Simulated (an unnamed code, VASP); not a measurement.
## Two plane-wave programs on Na

The input INCAR:

```
  PREC = Accurate
  ENCUT = 520
  EDIFF = 1E-6
  ISMEAR = -1
  SIGMA = 0.05
  LREAL = F
  LASPH = T
  NELM = 80
  ALGO = Normal
  ISIF = 2
  LWAVE = F
  LCHARG = F
  GGA = CA
  NBANDS = 14
```

Contents of KPOINTS:

```
Automatic mesh
0
Gamma
  12 12 7
```

Contents of POSCAR:

```
Na
1.0
    3.6243901095      0.0000000000      0.0000000000
   -1.8121950548      3.1388139080      0.0000000000
    0.0000000000      0.0000000000      5.8715119774
Na
2
Direct
    0.3333333333      0.6666666667      0.2500000000
    0.6666666667      0.3333333333      0.7500000000
```

Input for the unnamed code:

```yaml
crystal:
  lattice:
    - [3.6243901095, 0.0, 0.0]
    - [-1.8121950548, 3.138813908, 0.0]
    - [0.0, 0.0, 5.8715119774]
  atoms:
    - { symbol: Na, position: [0.3333333333, 0.6666666667, 0.25] }
    - { symbol: Na, position: [0.6666666667, 0.3333333333, 0.75] }
kpoints:
  mp_grid: { grid: [12, 12, 7] }
  band_path:
    path:
      - [0.0, 0.0, 0.0]
      - [0.5, 0.0, 0.0]
      - [0.3333333333, 0.3333333333, 0.0]
      - [0.0, 0.0, 0.0]
      - [0.0, 0.0, 0.5]
      - [0.5, 0.0, 0.5]
      - [0.3333333333, 0.3333333333, 0.5]
      - [0.0, 0.0, 0.5]
      - [0.5, 0.0, 0.5]
    npoints: 8
scf:
  occupations: { method: fermi_dirac, width: 0.05 }
hamiltonian:
  xc: lda
  pseudopotentials: { kind: paw }
output:
  forces: true
  stress: true
  eigenvalues: true
  populations: true
  dos: { projected: true, de: 0.2, e_range: [-14, 8] }
```

Change from the starting cell: volume scaled by 1, PAW files.

Alike in both runs: task single point; functional LDA; k mesh 12 × 12 × 7; occupations fermi-dirac, width 0.05 eV; no spin polarisation.

```csv
,VASP,unnamed code
version,VASP 6.6.1,unnamed code
potentials or method,"VASP PAW LDA potentials, release 64 (Na_pv)","PAW with the unnamed code's default frozen-core files, scalar-relativistic"
plane-wave cutoff (eV),520,420
valence electrons in the cell,14,18
```

|  | VASP | unnamed code | unnamed code less VASP |
| --- | --- | --- | --- |
| pressure (GPa) | 0.0 | 0.0 | -0.02 |

LDA's correlation is that of Perdew and Zunger in VASP and of Perdew and Wang (1992) in the unnamed code. VASP's potentials hold 14 valence electrons a cell and the unnamed code's 18, so a difference there can come from the potentials and not from the codes.

Cost of the runs:

- unnamed code: 4.6 s of wall time on 1 thread of an Arm Neoverse V2, started by `dft run input.yaml --threads 1 --pin off --max-ram 2048MiB --backend cpu --events-out ev --progress --plain --runs-dir out`.

Each time is that of a single run on a host shared with other jobs, which can slow it. A run may also have computed things that aren't shown. The unnamed code was a development build. These times show the scale of the cost.
